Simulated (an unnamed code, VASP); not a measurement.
Two plane-wave programs on TaN

```xyz
2
Lattice="0.0000 2.1790 2.1790 2.1790 0.0000 2.1790 2.1790 2.1790 0.0000" Properties=species:S:1:pos:R:3 pbc="T T T"
Ta    2.1790    2.1790    2.1790
N     0.0000   -0.4500   -0.4500
```

Alike in both runs: task single point; functional PBE; k mesh 18 × 18 × 18; occupations gaussian, width 0.02 eV; no spin polarisation.

|  | VASP | unnamed code |
| --- | --- | --- |
| version | VASP 6.6.1 | unnamed code |
| potentials or method | VASP PAW PBE potentials, release 64 (Ta_pv, N) | scalar-relativistic, plane waves, PAW |
| plane-wave cutoff (eV) | 520 | 420 |
| valence electrons in the cell | 16 | 18 |

The unnamed code gave:

* gap on the k mesh at the Fermi level (eV): none
* rms of the force components (eV/Å): 4.974

**Question.** Which values does VASP return?

**Answer.** gap on the k mesh at the Fermi level (eV): none; rms of the force components (eV/Å): 5.086.

Atom by atom the forces differ by 0.112 eV/Å (rms over components). A gap of «none» marks a metal or a gap that the smearing closes. VASP's potentials hold 16 valence electrons a cell and the unnamed code's 18, so a difference there can come from the potentials and not from the codes.

Neither program's run includes spin-orbit coupling.

Time and hardware:

- unnamed code: 52 s of wall time on 1 thread of an Intel Xeon at 2.5 GHz (Skylake/Cascade Lake), started by `dft run input.yaml --threads 1 --pin off --max-ram 2560MiB --backend cpu --events-out ev --progress --plain --runs-dir out`.

Each time is that of a single run on a shared host, so it is rough. A time includes anything else that the run computed. The unnamed code was a development build.
